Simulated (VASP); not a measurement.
Y: single point with PBE

Y:

```xyz
2
Lattice="3.6444 0.0000 0.0000 -1.8222 3.1562 0.0000 0.0000 0.0000 5.7259" Properties=species:S:1:pos:R:3 pbc="T T T"
Y     0.0000    2.1041    1.4315
Y     1.8222    1.0521    4.2944
```

| Quantity | Value |
| --- | --- |
| Program | VASP 6.6.1 |
| Task | single point |
| Functional | PBE |
| Potentials or basis | VASP PAW PBE potentials, release 64 (Y_sv) |
| Cutoff | 520 eV |
| k mesh | 7 × 7 × 4 |
| Occupations | methfessel-paxton, width 0.1 eV |
| Spin | no spin polarisation |
| Dipole correction | no |
| Further INCAR settings | ALGO = Normal; EDIFF = 1e-06; NBANDS = 18 |

The pressure is -0.1 GPa and the band gap on the k mesh is zero (bands 11 and 12 overlap by 1.38 eV).

Stress tensor (GPa, compression positive):
```
 0.23  0.00  0.00
 0.00  0.23  0.00
 0.00  0.00 -0.67
```

Levels at points of the mesh, in eV from the Fermi level:
| k point | band 6 | band 7 | band 8 | band 9 | band 10 | band 11 | band 12 | band 13 | band 14 | band 15 |
| --- | --- | --- | --- | --- | --- | --- | --- | --- | --- | --- |
| (0.00, 0.00, 0.00) | -22.44 | -22.44 | -22.40 | -4.70 | -1.88 | 0.85 | 1.72 | 1.72 | 2.02 | 2.32 |
| (0.00, 0.00, 0.50) | -22.48 | -22.48 | -22.48 | -3.27 | -3.27 | 0.92 | 0.92 | 1.65 | 1.65 | 1.65 |

It took 19 s on 1 thread of Intel Xeon 8481C (shared host), peak memory 0.21 GiB.
